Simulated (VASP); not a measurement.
# ThSi3 (Pm-3m) in VASP: a series of runs, part 2 of 2

VASP 6.6.1. Earlier steps stand in the parts before.

## (5) Single point, PBEsol (19.64 Å³/atom)

This run uses another cell than the first one, of 19.64 Å³/atom.

INCAR

```
SYSTEM = ThSi3
PREC = Accurate
ENCUT = 520
EDIFF = 1E-7
ISMEAR = 0
SIGMA = 0.05
LREAL = .False.
LASPH = .True.
NELM = 80
ALGO = Fast
ISIF = 2
LWAVE = .False.
LCHARG = .False.
GGA = PS
NBANDS = 20
```

KPOINTS

```
regular mesh
0
Gamma
  8 8 8
  0 0 0
```

POSCAR

```
ThSi3
1.0
    4.2827951023      0.0000000000      0.0000000000
    0.0000000000      4.2827951023      0.0000000000
    0.0000000000      0.0000000000      4.2827951023
Th Si
1 3
Direct
    0.0000000000      0.0000000000      0.0000000000
    0.0000000000      0.5000000000      0.5000000000
    0.5000000000      0.5000000000      0.0000000000
    0.5000000000      0.0000000000      0.5000000000
```

Potentials or basis: VASP PAW PBE potentials, release 64 (Th, Si).

Run with:

```bash
$ cat potpaw_PBE.64/Th/POTCAR potpaw_PBE.64/Si/POTCAR > POTCAR
$ mpirun -np 1 vasp_std > vasp.out
```

OUTCAR:

```text
SYSTEM = ThSi3
   PREC = Accurate
   ENCUT = 520
   EDIFF = 1E-7
   ISMEAR = 0
   LREAL = .False.
   LASPH = .True.
   NELM = 80
   ISIF = 2
   GGA = PS

 ion  position               nearest neighbor table
   1  0.000  0.000  0.000-   2 3.03   3 3.03   4 3.03   2 3.03   4 3.03   2 3.03   3 3.03   2 3.03
                             3 3.03   4 3.03   4 3.03   3 3.03
   2  0.000  0.500  0.500-   1 3.03   3 3.03   4 3.03   1 3.03   3 3.03   1 3.03   4 3.03   1 3.03
                             3 3.03   4 3.03   3 3.03   4 3.03
   3  0.500  0.500  0.000-   1 3.03   2 3.03   4 3.03   2 3.03   4 3.03   1 3.03   4 3.03   4 3.03
                             1 3.03   2 3.03   2 3.03   1 3.03
   4  0.500  0.000  0.500-   1 3.03   2 3.03   3 3.03   1 3.03   3 3.03   2 3.03   3 3.03   3 3.03
                             1 3.03   2 3.03   1 3.03   2 3.03

  LATTYP: Found a simple cubic cell.
 ALAT       =     4.2827951023

  Lattice vectors:

 A1 = (   4.2827951023,   0.0000000000,   0.0000000000)
 A2 = (   0.0000000000,   4.2827951023,   0.0000000000)
 A3 = (   0.0000000000,   0.0000000000,   4.2827951023)

Analysis of symmetry for initial positions (statically):
=====================================================================
 Subroutine PRICEL returns:
 Original cell was already a primitive cell.

 Routine SETGRP: Setting up the symmetry group for a
 simple cubic supercell.

 Subroutine GETGRP returns: Found 48 space group operations
 (whereof 48 operations were pure point group operations)
 out of a pool of 48 trial point group operations.

The static configuration has the point symmetry O_h .

Analysis of symmetry for dynamics (positions and initial velocities):
=====================================================================
 Subroutine PRICEL returns:
 Original cell was already a primitive cell.

 Routine SETGRP: Setting up the symmetry group for a
 simple cubic supercell.

 Subroutine GETGRP returns: Found 48 space group operations
 (whereof 48 operations were pure point group operations)
 out of a pool of 48 trial point group operations.

The dynamic configuration has the point symmetry O_h .
[... 120 lines left out ...]
   IALGO  =     68    algorithm
   IMIX   =      4    mixing-type and parameters
     AMIX     =   0.40;   BMIX     =  1.00
     AMIX_MAG =   1.60;   BMIX_MAG =  1.00
  volume/ion in A,a.u.               =      19.64       132.53
  Fermi-wavevector in a.u.,A,eV,Ry     =   1.102600  2.083612 16.540964  1.215727
  Thomas-Fermi vector in A             =   2.239045
   LORBIT       =      0    0 simple, 1 ext, 2 COOP (PROOUT), +10 PAW based schemes
   GGA     = PS    functional components
   LHFCALC =     F    Hartree Fock is set to
   AEXX    =    0.0000 exact exchange contribution
   IVDW    =     0    specifies the selected vdW correction
   LEPSILON=     F    determine dielectric tensor
   LRPA    =     F    only Hartree local field effects (RPA)
 non-spin polarized calculation
 RMM-DIIS sequential band-by-band and
 Gauss-broadening in eV      SIGMA  =   0.05
  energy-cutoff  :      520.00
  volume of cell :       78.56
 maximum number of plane-waves:      2176
 NGX is ok and might be reduce to    32
   NGX = 15   NGY = 15   NGZ = 15

 number of electron      24.0000004 magnetization

 Free energy of the ion-electron system (eV)
  ---------------------------------------------------
  ext. energy  EPLUGINS =         0.00000000
  ---------------------------------------------------
  free energy    TOTEN  =       -26.72880301 eV

  energy without entropy =      -26.72579149  energy(sigma->0) =      -26.72729725

 E-fermi :   8.2572     XC(G=0): -10.9734

 val. band max:        8.2223748786   @ k =   0.1250   0.1250   0.0000
 cond. band min:       8.2573591097   @ k =   0.2500   0.2500   0.2500
 fundamental gap:      0.0349842311
 Fermi energy:         8.2571904853

 k-point     1 :       0.0000    0.0000    0.0000
  band No.  band energies     occupation
      1     -30.5948      2.00000
      2      -8.7446      2.00000
      3      -8.7446      2.00000
      4      -8.7446      2.00000
      5      -2.8977      2.00000
      6       2.5607      2.00000
[... 541 lines left out ...]
     19      11.4680      0.00000
     20      11.8218      0.00000

 [... further k-points ...]
[... 5 lines left out ...]
  --------------------------------------------------------------------------------------
  -------------------------------------------------------------------------------------
  Total       -2.4901664     -2.4901664     -2.4901664      0.0000000      0.0000000     -0.0000000
  in kB      -50.7875267    -50.7875267    -50.7875267      0.0000000      0.0000000     -0.0000000
  external PRESSURE =     -50.7875267 kB  Pullay stress =       0.0000000 kB

 VOLUME and BASIS-vectors are now :
 -----------------------------------------------------------------------------
  energy-cutoff  :      520.00
  volume of cell :       78.56
      direct lattice vectors                 reciprocal lattice vectors
     4.282795102  0.000000000  0.000000000     0.233492375  0.000000000  0.000000000
     0.000000000  4.282795102  0.000000000     0.000000000  0.233492375  0.000000000
     0.000000000  0.000000000  4.282795102     0.000000000  0.000000000  0.233492375

 POSITION                                       TOTAL-FORCE (eV/Angst)
 -----------------------------------------------------------------------------------
      0.00000      0.00000      0.00000         0.000000      0.000000      0.000000
      0.00000      2.14140      2.14140         0.000000      0.000000      0.000000
      2.14140      2.14140      0.00000         0.000000      0.000000      0.000000
      2.14140      0.00000      2.14140         0.000000      0.000000      0.000000
 -----------------------------------------------------------------------------------
    total drift:                               -0.000000      0.000000     -0.000000

  FREE ENERGIE OF THE ION-ELECTRON SYSTEM (eV)
  ---------------------------------------------------
  free  energy   TOTEN  =       -26.7288030078 eV

  energy  without entropy=      -26.7257914877  energy(sigma->0) =      -26.72729725
```

Run time: 56 s. Hardware: 1 thread of Intel Xeon Platinum 8375C at 2.90GHz (Ice Lake), shared host; peak memory 0.22 GiB.

What came out:

* Free energy: -26.7288 eV
* Pressure: -5.1 GPa
* Band gap on the k mesh: zero (bands 12 and 13 overlap by 2.81 eV)

Caveat: the cell stands under tension; the PAW data sets were made with another functional, which shifts forces and pressure a little; spin-orbit coupling is left out, which moves the levels of the heavy elements.

## (6) Overview

```tsv
cell	gap on the mesh (eV)	pressure (GPa)
a = 4.432 Å, 4 atoms	none	-12.0
a = 4.357 Å, 4 atoms	none	-8.9
a = 4.210 Å, 4 atoms	none	-0.1
a = 4.283 Å, 4 atoms	none	-5.1
```

Alike in all rows: task single point; level PBEsol; potentials or basis VASP PAW PBE potentials, release 64 (Th, Si); no spin polarisation; k mesh 8 × 8 × 8; cutoff (eV) 520; smearing gaussian 0.05 eV.

Caveats: the PAW data sets were made with another functional, which shifts forces and pressure a little; spin-orbit coupling is left out, which moves the levels of the heavy elements; the cell stands under tension (at least some runs).

Absolute energies hang on the potentials; compare differences alone.

The gap in the log of VASP goes by the Fermi energy; the results here count the filled bands.